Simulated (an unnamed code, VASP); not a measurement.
# Bi2F3: VASP beside the unnamed code

```
CELL_PARAMETERS angstrom
3.11233 1.79690 5.66491
-3.11233 1.79690 5.66491
0.00000 -3.59381 5.66491
ATOMIC_POSITIONS crystal
Bi 0.85218 0.85218 0.85218
Bi 0.64782 0.64782 0.64782
Bi 0.14782 0.14782 0.14782
Bi 0.35218 0.35218 0.35218
F 0.05625 0.44375 0.75000
F 0.75000 0.05625 0.44375
F 0.44375 0.75000 0.05625
F 0.94375 0.55625 0.25000
F 0.25000 0.94375 0.55625
F 0.55625 0.25000 0.94375
```

Alike in both runs: task single point; functional PBE; k mesh 6 × 6 × 6; occupations gaussian, width 0.1 eV; no spin polarisation.

|  | VASP | unnamed code |
| --- | --- | --- |
| version | VASP 6.6.1 | unnamed code |
| potentials or method | VASP PAW PBE potentials, release 64 (Bi_d, F) | scalar-relativistic, plane waves, PAW |
| plane-wave cutoff (eV) | 520 | 420 |
| valence electrons in the cell | 102 | 102 |

```csv
,VASP,unnamed code,unnamed code less VASP
gap on the k mesh at the Fermi level (eV),none,none,-
pressure (GPa),9.6,9.8,+0.18
"traceless stress, the component that is largest in VASP (GPa)",-1.39,-1.38,+0.011
rms of the force components (eV/Å),0.083,0.084,+0.0011
```

Atom by atom the forces differ by 0.003 eV/Å (rms over components). A gap of «none» marks a metal or a gap that the smearing closes.

Neither program's run includes spin-orbit coupling.

Time and hardware:

- unnamed code: 9.5 s of wall time on 1 thread of an Intel Xeon 6975P-C (Granite Rapids), started by `dft run input.yaml --threads 1 --pin off --max-ram 2560MiB --backend cpu --events-out ev --progress --plain --runs-dir out`.

Each run was timed once on a host shared with other jobs, which can slow it. A run may also have computed things that aren't shown. The unnamed code was a development build. These times show the scale of the cost.
